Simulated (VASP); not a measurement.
# Co (P-3m1) in VASP: further runs

Co is run at these levels: PBE, PBEsol-based global hybrid with 25 % exact exchange, PBEsol-based screened hybrid with 25 % exact exchange, PBE0; tasks: single point.

Program: VASP 6.6.1. These are calculated values, not measurements. Logs are shortened: lines on timing, memory, paths and dates and some standing lists are left out, and cuts for length are marked.

## 1. The cell of the first run

Symmetry: P-3m1, No. 164, trigonal system. The conventional cell has a = 2.487 Å, b = 2.487 Å, c = 4.063 Å, α = 90.00°, β = 90.00°, γ = 120.00°. Co (site symmetry 3m) has 12 Co at 2.42 to 2.55 Å within 3.2 Å.

## 2. Single point, PBE, collinear spin, ferromagnetic start

File INCAR:

```
SYSTEM = Co
ALGO     = Normal         ! electronic algorithm
EDIFF    = 1E-6           ! SCF threshold, eV
ENCUT    = 690            ! plane-wave cutoff, eV
GGA      = PE             ! functional
GGA_COMPAT= .FALSE.      
ISIF     = 2              ! what is computed and relaxed
ISMEAR   = -1             ! smearing method
ISPIN    = 2              ! spin polarisation
LASPH    = .TRUE.         ! aspherical terms in the spheres
LCHARG   = .FALSE.        ! write CHGCAR
LMAXMIX  = 4              ! l up to which the mixer works
LORBIT   = 11             ! projections on sites
LREAL    = .FALSE.        ! projectors in reciprocal space
LWAVE    = .FALSE.        ! write WAVECAR
MAGMOM   = 3.5 3.5        ! initial moments
NBANDS   = 28             ! bands
NELM     = 200            ! most SCF steps
PREC     = Accurate       ! precision mode
SIGMA    = 0.05           ! smearing width, eV
```

File KPOINTS:

```
k-points
0
G
  12 12 7
  0 0 0
```

File POSCAR:

```
Co
1.0
    2.4873648738      0.0000000000      0.0000000000
   -1.2436824369      2.1541211692      0.0000000000
    0.0000000000      0.0000000000      4.0632895034
Co
2
Direct
    0.3333333333      0.6666666667      0.7401390000
    0.6666666667      0.3333333333      0.2598610000
```

Potentials or basis: VASP PAW PBE potentials, release 64 (Co_sv).

The run is started by

```sh
$ cat potpaw_PBE.64/Co_sv/POTCAR > POTCAR
$ mpirun -np 1 vasp_std > vasp.out
```

OUTCAR:

```text
SYSTEM = Co
   EDIFF = 1E-6
   ENCUT = 690
   GGA = PE
   ISIF = 2
   ISMEAR = -1
   ISPIN = 2
   LASPH = .TRUE.
   LORBIT = 11
   LREAL = .FALSE.
   NELM = 200
   PREC = Accurate

 ion  position               nearest neighbor table
   1  0.333  0.667  0.740-   2 2.42   2 2.42   2 2.42
   2  0.667  0.333  0.260-   1 2.42   1 2.42   1 2.42

  LATTYP: Found a hexagonal cell.
 ALAT       =     2.4873648738
 C/A-ratio  =     1.6335719565

  Lattice vectors:

 A1 = (   2.4873648738,   0.0000000000,   0.0000000000)
 A2 = (  -1.2436824369,   2.1541211692,   0.0000000000)
 A3 = (   0.0000000000,   0.0000000000,   4.0632895034)

Analysis of symmetry for initial positions (statically):
=====================================================================
 Subroutine PRICEL returns:
 Original cell was already a primitive cell.

 Routine SETGRP: Setting up the symmetry group for a
 hexagonal supercell.

 Subroutine GETGRP returns: Found 12 space group operations
 (whereof 12 operations were pure point group operations)
 out of a pool of 24 trial point group operations.

The static configuration has the point symmetry D_3d.

Analysis of symmetry for dynamics (positions and initial velocities):
=====================================================================
 Subroutine PRICEL returns:
 Original cell was already a primitive cell.

 Routine SETGRP: Setting up the symmetry group for a
 hexagonal supercell.

 Subroutine GETGRP returns: Found 12 space group operations
 (whereof 12 operations were pure point group operations)
 out of a pool of 24 trial point group operations.

The dynamic configuration has the point symmetry D_3d.

Analysis of structural, dynamic, and magnetic symmetry:
=====================================================================
 Subroutine PRICEL returns:
 Original cell was already a primitive cell.

 Routine SETGRP: Setting up the symmetry group for a
 hexagonal supercell.

 Subroutine GETGRP returns: Found 12 space group operations
 (whereof 12 operations were pure point group operations)
 out of a pool of 24 trial point group operations.

The overall configuration has the point symmetry D_3d.

 Subroutine INISYM returns: Found 12 space group operations
 (whereof 12 operations are pure point group operations),
 and found     1 'primitive' translations

----------------------------------------------------------------------------------------

                                     Primitive cell

  volume of cell :      21.7715

  direct lattice vectors                    reciprocal lattice vectors
     2.487364874  0.000000000  0.000000000     0.402031889  0.232113220  0.000000000
    -1.243682437  2.154121169  0.000000000     0.000000000  0.464226439  0.000000000
     0.000000000  0.000000000  4.063289503     0.000000000  0.000000000  0.246106018

  length of vectors
     2.487364874  2.487364874  4.063289503     0.464226439  0.464226439  0.246106018

  position of ions in fractional coordinates (direct lattice)
     0.333333333  0.666666667  0.740139000
     0.666666667  0.333333333  0.259861000

  ion indices of the primitive-cell ions
   primitive index   ion index
                 1           1
                 2           2

----------------------------------------------------------------------------------------

 KPOINTS: k-points

Automatic generation of k-mesh.
 Grid dimensions read from file:
 generate k-points for:   12   12    7

 Generating k-lattice:

  Cartesian coordinates                     Fractional coordinates (reciprocal lattice)
     0.033502657  0.019342768  0.000000000     0.083333333  0.000000000  0.000000000
     0.000000000  0.038685537  0.000000000     0.000000000  0.083333333  0.000000000
     0.000000000  0.000000000  0.035158003     0.000000000  0.000000000  0.142857143

  Length of vectors
     0.038685537  0.038685537  0.035158003

  Shift w.r.t. Gamma in fractional coordinates (k-lattice)
     0.000000000  0.000000000  0.000000000

 Subroutine IBZKPT returns following result:
 ===========================================

 Found    112 irreducible k-points:

 Following reciprocal coordinates:
            Coordinates               Weight
  0.000000  0.000000  0.000000      1.000000
  0.083333  0.000000  0.000000      6.000000
  0.166667  0.000000  0.000000      6.000000
  0.250000  0.000000  0.000000      6.000000
  0.333333  0.000000  0.000000      6.000000
  0.416667  0.000000  0.000000      6.000000
[... 16 lines left out ...]
  0.166667  0.000000  0.142857      6.000000
  0.000000  0.166667  0.142857      6.000000
 [... further k-points ...]
   k-points           NKPTS =    112   k-points in BZ     NKDIM =    112   number of bands    NBANDS=     28
   number of dos      NEDOS =    301   number of ions     NIONS =      2
   total plane-waves  NPLWV =  20736
   dimension x,y,z NGX =    24 NGY =   24 NGZ =   36
   dimension x,y,z NGXF=    48 NGYF=   48 NGZF=   72
   ions per type =               2
   NGX,Y,Z   is equivalent  to a cutoff of  16.04, 16.04, 14.73 a.u.
   NGXF,Y,Z  is equivalent  to a cutoff of  32.08, 32.08, 29.46 a.u.
 SYSTEM =  Co
   PREC   = accura    normal or accurate (medium, high low for compatibility)
   ISTART =      0    job   : 0-new  1-cont  2-samecut
   ICHARG =      2    charge: 1-file 2-atom 10-const
   ISPIN  =      2    spin polarized calculation?
   LNONCOLLINEAR =      F non collinear calculations
   LSORBIT =      F    spin-orbit coupling
   LASPH  =      T    aspherical Exc in radial PAW
   ENCUT  =  690.0 eV  50.71 Ry    7.12 a.u.   5.33  5.33  8.70*2*pi/ulx,y,z
   NELM   =    200;   NELMIN=  2; NELMDL= -5     # of ELM steps
   EDIFF  = 0.1E-05   stopping-criterion for ELM
   LREAL  =      F    real-space projection
   EDIFFG = 0.1E-04   stopping-criterion for IOM
   NSW    =      0    number of steps for IOM
   IBRION =     -1    ionic relax: 0-MD 1-quasi-New 2-CG
   NFREE  =      0    steps in history (QN), initial steepest desc. (CG)
   ISIF   =      2    stress and relaxation
   ISYM   =      2    0-nonsym 1-usesym 2-fastsym
   POTIM  = 0.5000    time-step for ionic-motion
   TEBEG  =    0.0;   TEEND  =   0.0 temperature during run
   PSTRESS=    0.0 pullay stress
   NELECT =      34.0000    total number of electrons
   NUPDOWN=      -1.0000    fix difference up-down
   EMIN   =  10.00;   EMAX   =-10.00  energy-range for DOS
   EFERMI =   0.00;   METHOD = LEGACY
   ISMEAR =    -1;   SIGMA  =   0.05  broadening in eV -4-tet -1-fermi 0-gaus
   EFERMI_NEDOS =   21; number of points for ismear=-14 and -15
   IALGO  =     38    algorithm
   IMIX   =      4    mixing-type and parameters
     AMIX     =   0.40;   BMIX     =  1.00
     AMIX_MAG =   1.60;   BMIX_MAG =  1.00
  volume/ion in A,a.u.               =      10.89        73.46
  Fermi-wavevector in a.u.,A,eV,Ry     =   1.899351  3.589254 49.083508  3.607536
  Thomas-Fermi vector in A             =   2.938709
   LORBIT       =     11    0 simple, 1 ext, 2 COOP (PROOUT), +10 PAW based schemes
   GGA     = PE    functional components
   LHFCALC =     F    Hartree Fock is set to
   AEXX    =    0.0000 exact exchange contribution
   IVDW    =     0    specifies the selected vdW correction
   LEPSILON=     F    determine dielectric tensor
   LRPA    =     F    only Hartree local field effects (RPA)
 spin polarized calculation
  energy-cutoff  :      690.00
  volume of cell :       21.77
 maximum number of plane-waves:       917
 NGX is ok and might be reduce to    24

 number of electron      34.0000002 magnetization       3.2716638

 Free energy of the ion-electron system (eV)
  ---------------------------------------------------
  ext. energy  EPLUGINS =         0.00000000
  ---------------------------------------------------
  free energy    TOTEN  =       -14.22795971 eV

  energy without entropy =      -14.21307995  energy(sigma->0) =      -14.22051983

 E-fermi :  11.9921     XC(G=0): -13.8783

 val. band max:       11.9889279906   @ k =   0.0000   0.0833   0.1429
 cond. band min:      11.9966483174   @ k =   0.2500   0.0833   0.4286
 fundamental gap:      0.0077203268
 Fermi energy:        11.9920584475

 spin component 1

 k-point     1 :       0.0000    0.0000    0.0000
  band No.  band energies     occupation
      1     -84.1383      1.00000
      2     -84.0819      1.00000
      3     -47.5299      1.00000
      4     -47.2441      1.00000
      5     -47.2441      1.00000
      6     -47.2069      1.00000
[... 20 lines left out ...]
     27      37.7564      0.00000
     28      37.7564      0.00000

 k-point     2 :       0.0833    0.0000    0.0000
  band No.  band energies     occupation
      1     -84.1351      1.00000
      2     -84.0804      1.00000
      3     -47.5229      1.00000
      4     -47.2606      1.00000
      5     -47.2490      1.00000
      6     -47.2128      1.00000
[... 20 lines left out ...]
     27      39.1100      0.00000
     28      40.0796      0.00000

 k-point     3 :       0.1667    0.0000    0.0000
  band No.  band energies     occupation
      1     -84.1261      1.00000
      2     -84.0764      1.00000
      3     -47.5031      1.00000
      4     -47.3049      1.00000
      5     -47.2627      1.00000
      6     -47.2571      1.00000
[... 616 lines left out ...]
      3     -47.4919      1.00000
      4     -47.3047      1.00000
      5     -47.2633      1.00000
      6     -47.2602      1.00000
[... 20 lines left out ...]
     27      38.4237      0.00000
     28      39.2249      0.00000

 k-point    24 :       0.0000    0.1667    0.1429
  band No.  band energies     occupation
      1     -84.1239      1.00000
      2     -84.0786      1.00000
      3     -47.4921      1.00000
      4     -47.3009      1.00000
      5     -47.2687      1.00000
      6     -47.2603      1.00000
[... 20 lines left out ...]
     27      38.2227      0.00000
     28      39.1878      0.00000

 [... further k-points ...]

 spin component 2

 k-point     1 :       0.0000    0.0000    0.0000
  band No.  band energies     occupation
      1     -82.0450      1.00000
      2     -81.9843      1.00000
      3     -45.5041      1.00000
      4     -45.1994      1.00000
      5     -45.1994      1.00000
      6     -45.1514      1.00000
[... 20 lines left out ...]
     27      38.0894      0.00000
     28      38.0894      0.00000

 k-point     2 :       0.0833    0.0000    0.0000
  band No.  band energies     occupation
      1     -82.0415      1.00000
      2     -81.9826      1.00000
      3     -45.4965      1.00000
      4     -45.2174      1.00000
      5     -45.2048      1.00000
      6     -45.1660      1.00000
[... 20 lines left out ...]
     27      38.9907      0.00000
     28      40.4135      0.00000

 k-point     3 :       0.1667    0.0000    0.0000
  band No.  band energies     occupation
      1     -82.0318      1.00000
      2     -81.9783      1.00000
      3     -45.4747      1.00000
      4     -45.2658      1.00000
      5     -45.2198      1.00000
      6     -45.2144      1.00000
[... 616 lines left out ...]
      3     -45.4626      1.00000
      4     -45.2654      1.00000
      5     -45.2203      1.00000
      6     -45.2170      1.00000
[... 20 lines left out ...]
     27      38.5932      0.00000
     28      39.5156      0.00000

 k-point    24 :       0.0000    0.1667    0.1429
  band No.  band energies     occupation
      1     -82.0295      1.00000
      2     -81.9807      1.00000
      3     -45.4628      1.00000
      4     -45.2613      1.00000
      5     -45.2259      1.00000
      6     -45.2172      1.00000
[... 20 lines left out ...]
     27      38.4318      0.00000
     28      39.4679      0.00000

 [... further k-points ...]

------------------------ aborting loop because EDIFF is reached ----------------------------------------

  FORCE on cell =-STRESS in cart. coord.  units (eV):
  Direction    XX          YY          ZZ          XY          YZ          ZX
  --------------------------------------------------------------------------------------
  -------------------------------------------------------------------------------------
  Total        0.0466005      0.0466005     -0.3380567      0.0000000      0.0000000      0.0000000
  in kB        3.4293666      3.4293666    -24.8778423      0.0000000      0.0000000      0.0000000
  external PRESSURE =      -6.0063697 kB  Pullay stress =       0.0000000 kB

 VOLUME and BASIS-vectors are now :
 -----------------------------------------------------------------------------
  energy-cutoff  :      690.00
  volume of cell :       21.77
      direct lattice vectors                 reciprocal lattice vectors
     2.487364874  0.000000000  0.000000000     0.402031889  0.232113220  0.000000000
    -1.243682437  2.154121169  0.000000000     0.000000000  0.464226439  0.000000000
     0.000000000  0.000000000  4.063289503     0.000000000  0.000000000  0.246106018

 POSITION                                       TOTAL-FORCE (eV/Angst)
 -----------------------------------------------------------------------------------
     -0.00000      1.43608      3.00740        -0.000000      0.000000      0.490195
      1.24368      0.71804      1.05589         0.000000     -0.000000     -0.490195
 -----------------------------------------------------------------------------------
    total drift:                                0.000000     -0.000000      0.000000

  FREE ENERGIE OF THE ION-ELECTRON SYSTEM (eV)
  ---------------------------------------------------
  free  energy   TOTEN  =       -14.2279597102 eV

  energy  without entropy=      -14.2130799540  energy(sigma->0) =      -14.22051983

 total charge

# of ion       s       p       d       tot
------------------------------------------
    1        2.246   6.120   6.691  15.058
    2        2.246   6.120   6.691  15.058
--------------------------------------------------
tot          4.493  12.241  13.382  30.115

 magnetization (x)

# of ion       s       p       d       tot
------------------------------------------
    1       -0.004  -0.014   1.725   1.706
    2       -0.004  -0.014   1.725   1.706
--------------------------------------------------
tot         -0.008  -0.029   3.449   3.412
```

Wall time 3.3 min (1 thread of Intel Xeon 6975P-C (Granite Rapids), shared host); peak memory 0.26 GiB.

Results:

```yaml
Free_energy: -14.2280 eV
Pressure: -0.6 GPa
Largest_force: 0.490 eV/Å
Net_moment: 3.27 μB per cell
Site_moments: Co +1.71 μB
Valence_electrons_inside_the_program's_atomic_spheres: Co 15.06
```

Forces in eV/Å, atoms in the order of the input:
```
Co   0.000  0.000  0.490
Co   0.000  0.000 -0.490
```

Stress tensor (GPa, compression positive):
```
 0.34  0.00  0.00
 0.00  0.34  0.00
 0.00  0.00 -2.49
```

Levels at points of the mesh, in eV from the Fermi level:
Spin up:
```csv
k point,band 15,band 16,band 17,band 18,band 19,band 20,band 21,band 22,band 23,band 24
"(0.00, 0.00, 0.00)",-2.35,-1.94,-1.94,-0.86,-0.86,-0.27,6.07,21.90,24.47,24.47
"(0.50, 0.00, 0.00)",-2.24,-0.72,-0.70,-0.53,1.25,3.27,9.35,10.32,12.45,13.82
```
Spin down:
```
           k point  band 13  band 14  band 15  band 16  band 17  band 18
(0.00, 0.00, 0.00)    -0.97    -0.66    -0.66    -0.30    -0.09    -0.09
(0.50, 0.00, 0.00)    -1.10    -1.07    -0.65     1.21     1.31     1.37
```

## 3. Single point, PBEsol-based global hybrid with 25 % exact exchange, collinear spin, ferromagnetic start

This run uses another cell than the first one, of 10.62 Å³/atom.

File POSCAR:

```
Co
1.0
    2.4390410280      0.0000000000      0.0000000000
   -1.2195205140      2.1122714911      0.0000000000
    0.0000000000      0.0000000000      4.1240658413
Co
2
Direct
    0.3333333333      0.6666666667      0.7418960927
    0.6666666667      0.3333333333      0.2581039073
```

File INCAR.step1:

```
  PREC = Accurate
  ENCUT = 520
  EDIFF = 1E-5
  ISMEAR = -1
  SIGMA = 0.05
  LREAL = F
  LASPH = T
  NELM = 150
  ALGO = Normal
  ISIF = 2
  LWAVE = T
  LCHARG = F
  ISPIN = 2
  MAGMOM = 2 2
  LORBIT = 11
  LMAXMIX = 4
  NBANDS = 20
  GGA = PE
  KPAR = 2
```

File INCAR.step2:

```
  PREC = Accurate
  ENCUT = 520
  EDIFF = 1E-7
  ISMEAR = -1
  SIGMA = 0.05
  LREAL = F
  LASPH = T
  NELM = 150
  ALGO = Normal
  ISIF = 2
  LWAVE = F
  LCHARG = F
  ISPIN = 2
  MAGMOM = 2 2
  LORBIT = 11
  LMAXMIX = 4
  GGA = PS
  LHFCALC = T
  AEXX = 0.25
  PRECFOCK = Normal
  NBANDS = 20
  ISTART = 1
  KPAR = 2
```

File KPOINTS:

```
Automatic mesh
0
Gamma
  6 6 4
```

Potentials or basis: VASP PAW PBE potentials, release 64 (Co).

The run is started by

```sh
$ cat potpaw_PBE.64/Co/POTCAR > POTCAR
$ cp INCAR.step1 INCAR
$ mpirun -np 2 vasp_std > vasp.out
$ cp INCAR.step2 INCAR
$ mpirun -np 2 vasp_std > vasp.out
```

Run time: 77 min. Hardware: 2 MPI ranks of Intel Xeon Platinum 8488C (Sapphire Rapids), shared host; peak memory 0.15 GiB.

It converged, with:

| Quantity | Value |
| --- | --- |
| Free energy | -21.0095 eV |
| Pressure | 0.0 GPa |
| Largest force | 0.030 eV/Å |
| Net moment | 3.53 μB per cell |
| Site moments | Co +1.81 μB |
| Valence electrons inside the program's atomic spheres | Co 8.35 |

Forces in eV/Å, atoms in the order of the input:
```
Co   0.000  0.000  0.030
Co   0.000  0.000 -0.030
```

Stress tensor (GPa, compression positive):
```
-0.06  0.00  0.00
 0.00 -0.06  0.00
 0.00  0.00  0.22
```

Levels at points of the mesh, in eV from the Fermi level:
Spin up:
```tsv
k point	band 9	band 10	band 11	band 12	band 13	band 14
(0.00, 0.00, 0.00)	-5.01	-3.92	-3.92	-1.40	6.14	24.02
(0.50, 0.00, 0.00)	-3.34	-3.15	1.06	3.65	10.22	11.33
(0.00, 0.00, 0.50)	-4.59	-4.59	-4.06	-4.06	14.63	15.63
(0.50, 0.00, 0.50)	-3.33	-3.20	1.69	1.86	7.88	8.25
```
Spin down:
| k point | band 4 | band 5 | band 6 | band 7 | band 8 | band 9 | band 10 | band 11 |
| --- | --- | --- | --- | --- | --- | --- | --- | --- |
| (0.00, 0.00, 0.00) | -2.36 | -2.36 | -2.28 | -2.28 | -2.06 | 1.94 | 1.94 | 2.80 |
| (0.50, 0.00, 0.00) | -3.22 | -2.31 | -1.84 | -1.23 | 1.32 | 2.67 | 3.27 | 3.69 |
| (0.00, 0.00, 0.50) | -3.03 | -2.79 | -2.79 | -1.91 | -1.91 | 2.08 | 2.08 | 2.82 |
| (0.50, 0.00, 0.50) | -3.28 | -1.04 | -0.77 | -0.59 | 0.64 | 2.33 | 2.93 | 3.00 |

Caveat: the k points lie up to 0.50 Å⁻¹ apart; the PAW data sets were made with another functional, which shifts forces and pressure a little.

[end of part 1 of 2]
